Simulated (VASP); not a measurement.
CoPt2W: single point with r2SCAN

CoPt2W:

```
Co Pt W
1.0
     3.96168    0.00000    0.00000
     0.00000    3.96168    0.00000
     0.00000    0.00000    3.88595
Co Pt W
1 2 1
Direct
  0.50000 0.50000 0.00000
  0.00000 0.50000 0.50000
  0.50000 0.00000 0.50000
  0.00000 0.00000 0.00000
```

| Quantity | Value |
| --- | --- |
| Program | VASP 6.6.1 |
| Task | single point |
| Functional | r2SCAN |
| Potentials or basis | VASP PAW PBE potentials, release 64 (Co, Pt, W_sv) |
| Cutoff | 520 eV |
| k mesh | 9 × 9 × 9 |
| Occupations | fermi-dirac, width 0.1 eV |
| Spin | no spin polarisation |
| Dipole correction | no |
| Further INCAR settings | ALGO = Normal; EDIFF = 1e-07; NBANDS = 30 |

- Pressure: -18.7 GPa
- Band gap on the k mesh: zero (an odd number of electrons rules out a gap without spin polarisation)

Stress tensor (GPa, compression positive):
```
-20.67   0.00   0.00
  0.00 -20.67   0.00
  0.00   0.00 -14.72
```

Levels at points of the mesh, in eV from the Fermi level:
| k point | band 19 | band 20 | band 21 | band 22 | band 23 | band 24 |
| --- | --- | --- | --- | --- | --- | --- |
| (0.00, 0.00, 0.00) | 0.00 | 0.00 | 1.35 | 1.43 | 1.43 | 1.43 |

Wall time 12 min on 1 thread of Intel Xeon 8259CL (shared host), peak memory 0.28 GiB.

Caveat: the cell stands under tension; the PAW data sets were made with another functional, which shifts forces and pressure a little; spin-orbit coupling is left out, which moves the levels of the heavy elements; the run has no spin polarisation. Spin polarisation is off, so any magnetic state and its effect on volume and gap are missing.
